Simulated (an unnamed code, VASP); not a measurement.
**Ti4Al12O in VASP and in the unnamed code**

```
Ti Al O
1.0
     3.84475    3.84475    0.00000
    -3.84475    3.84475    0.00000
     0.00000    0.00000    8.62372
Ti Al O
4 12 1
Direct
  0.02180 0.97747 0.99928
  0.99695 0.49746 0.49704
  0.50180 0.00230 0.49704
  0.47688 0.52238 0.99928
  0.00493 0.99435 0.49827
  0.98769 0.48826 0.97815
  0.51102 0.01158 0.97814
  0.49382 0.50544 0.49826
  0.24941 0.24989 0.25718
  0.24936 0.74989 0.74158
  0.74936 0.24992 0.73161
  0.74936 0.74989 0.25719
  0.24936 0.24989 0.74606
  0.24935 0.74990 0.25032
  0.74940 0.24990 0.27885
  0.74937 0.74991 0.74605
  0.74935 0.24997 0.06357
```

Alike in both runs: task single point; functional PBE; k mesh 6 × 6 × 4; occupations methfessel-paxton of order 1, width 0.1 eV; no spin polarisation.

|  | VASP | unnamed code |
| --- | --- | --- |
| version | VASP 6.6.1 | unnamed code |
| potentials or method | VASP PAW PBE potentials, release 64 (Ti_sv, Al, O) | plane-wave PAW DFT |
| plane-wave cutoff (eV) | 520 | 420 |
| valence electrons in the cell | 90 | 90 |

```csv
,VASP,unnamed code,unnamed code less VASP
rms of the force components (eV/Å),0.058,0.058,-0.0001
```

Atom by atom the forces differ by 0.004 eV/Å (rms over components).

Cost of the runs:

- unnamed code: 12 s of wall time on 8 threads of an Intel Xeon Platinum 8488C (Sapphire Rapids), started by `dft run input.yaml --threads 8 --pin off --max-ram 19783MiB --backend cpu --events-out ev --progress --plain --runs-dir out`.

Each run was timed once on a host shared with other jobs, which can slow it. A run may also have computed things that aren't shown. The unnamed code was a development build. These times show the scale of the cost.
